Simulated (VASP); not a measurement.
# GaP (zincblende type) (F-43m) in VASP: a series of runs, part 2 of 2

VASP 6.6.1. Earlier steps stand in the parts before.

### 3 Single point, LDA

This run uses another cell than the first one, of 19.59 Å³/atom.

Contents of POSCAR:

```
GaP
1.0
    0.0000000000      2.6955485356      2.6955485356
    2.6955485356      0.0000000000      2.6955485356
    2.6955485356      2.6955485356      0.0000000000
Ga P
1 1
Direct
    0.0000000000      0.0000000000      0.0000000000
    0.2500000000      0.2500000000      0.2500000000
```

Contents of INCAR.step1:

```
SYSTEM = GaP
PREC = Accurate ; ENCUT = 400
EDIFF = 1E-6 ; ISMEAR = -1
SIGMA = 0.1 ; LREAL = .False.
LASPH = .True. ; NELM = 120
ALGO = Normal ; ISIF = 2
LWAVE = .False. ; LCHARG = .True.
NBANDS = 16 ; GGA_COMPAT = .False.
NEDOS = 2001 ; LORBIT = 11
```

Contents of KPOINTS.step1:

```
regular mesh
0
Gamma
  13 13 13
  0 0 0
```

Contents of INCAR.step2:

```
SYSTEM = GaP
PREC = Accurate ; ENCUT = 400
EDIFF = 1E-6 ; ISMEAR = -5
SIGMA = 0.1 ; LREAL = .False.
LASPH = .True. ; NELM = 120
ALGO = Normal ; ISIF = 2
LWAVE = .False. ; LCHARG = .False.
LORBIT = 11 ; NEDOS = 2001
ICHARG = 11 ; GGA_COMPAT = .False.
```

Contents of KPOINTS.step2:

```
regular mesh
0
Gamma
  20 20 20
  0 0 0
```

Potentials or basis: VASP PAW LDA potentials, release 64 (Ga_d, P).

The run is started by

```
$ cat potpaw_LDA.64/Ga_d/POTCAR potpaw_LDA.64/P/POTCAR > POTCAR
$ cp INCAR.step1 INCAR
$ cp KPOINTS.step1 KPOINTS
$ mpirun -np 1 vasp_std > vasp.out
$ cp INCAR.step2 INCAR
$ cp KPOINTS.step2 KPOINTS
$ mpirun -np 1 vasp_std > vasp.out
```

OUTCAR:

```text
SYSTEM = GaP
   PREC = Accurate
   ENCUT = 400
   EDIFF = 1E-6
   ISMEAR = -5
   LREAL = .False.
   LASPH = .True.
   NELM = 120
   ISIF = 2
   LORBIT = 11
   ICHARG = 11

 ion  position               nearest neighbor table
   1  0.000  0.000  0.000-   2 2.33   2 2.33   2 2.33   2 2.33
   2  0.250  0.250  0.250-   1 2.33   1 2.33   1 2.33   1 2.33

  LATTYP: Found a face centered cubic cell.
 ALAT       =     5.3910970712

  Lattice vectors:

 A1 = (   0.0000000000,   2.6955485356,   2.6955485356)
 A2 = (   2.6955485356,   0.0000000000,   2.6955485356)
 A3 = (   2.6955485356,   2.6955485356,   0.0000000000)

Analysis of symmetry for initial positions (statically):
=====================================================================
 Subroutine PRICEL returns:
 Original cell was already a primitive cell.

 Routine SETGRP: Setting up the symmetry group for a
 face centered cubic supercell.

 Subroutine GETGRP returns: Found 24 space group operations
 (whereof 24 operations were pure point group operations)
 out of a pool of 48 trial point group operations.

The static configuration has the point symmetry T_d .
[... 540 lines left out ...]
      1      -9.9895      2.00000
      2      -9.8907      2.00000
      3      -9.8900      2.00000
      4      -9.8021      2.00000
      5      -9.7988      2.00000
      6      -6.2847      2.00000
      7      -1.0082      2.00000
      8       3.4663      2.00000
      9       3.8758      2.00000
     10       6.8437      0.00000
     11       9.5422      0.00000
     12       9.5982      0.00000
     13      12.6351      0.00000

 [... further k-points ...]

------------------------ aborting loop because EDIFF is reached ----------------------------------------

  FORCE on cell =-STRESS in cart. coord.  units (eV):
  Direction    XX          YY          ZZ          XY          YZ          ZX
  --------------------------------------------------------------------------------------
  -------------------------------------------------------------------------------------
  Total       -0.0275498     -0.0275498     -0.0275498      0.0000000      0.0000000     -0.0000000
  in kB       -1.1268289     -1.1268289     -1.1268289      0.0000000      0.0000000     -0.0000000
  external PRESSURE =      -1.1268289 kB  Pullay stress =       0.0000000 kB

 VOLUME and BASIS-vectors are now :
 -----------------------------------------------------------------------------
  energy-cutoff  :      400.00
  volume of cell :       39.17
      direct lattice vectors                 reciprocal lattice vectors
     0.000000000  2.695548536  2.695548536    -0.185491002  0.185491002  0.185491002
     2.695548536  0.000000000  2.695548536     0.185491002 -0.185491002  0.185491002
     2.695548536  2.695548536  0.000000000     0.185491002  0.185491002 -0.185491002

 POSITION                                       TOTAL-FORCE (eV/Angst)
 -----------------------------------------------------------------------------------
      0.00000      0.00000      0.00000         0.000000      0.000000      0.000000
      1.34777      1.34777      1.34777        -0.000000     -0.000000     -0.000000
 -----------------------------------------------------------------------------------
    total drift:                                0.000000      0.000000      0.000000

  FREE ENERGIE OF THE ION-ELECTRON SYSTEM (eV)
  ---------------------------------------------------
  free  energy   TOTEN  =       -10.4540845891 eV

  energy  without entropy=      -10.4540845891  energy(sigma->0) =      -10.45408459

 total charge

# of ion       s       p       d       tot
------------------------------------------
    1        0.878   0.896  10.017  11.791
    2        1.023   1.533   0.000   2.556
--------------------------------------------------
tot          1.901   2.429  10.017  14.348
```

It took 83 s on 1 thread of Intel Xeon 8481C, shared host; peak memory 0.21 GiB.

Results:

```yaml
Valence_electrons_inside_the_program's_atomic_spheres: Ga 11.79; P 2.56
```
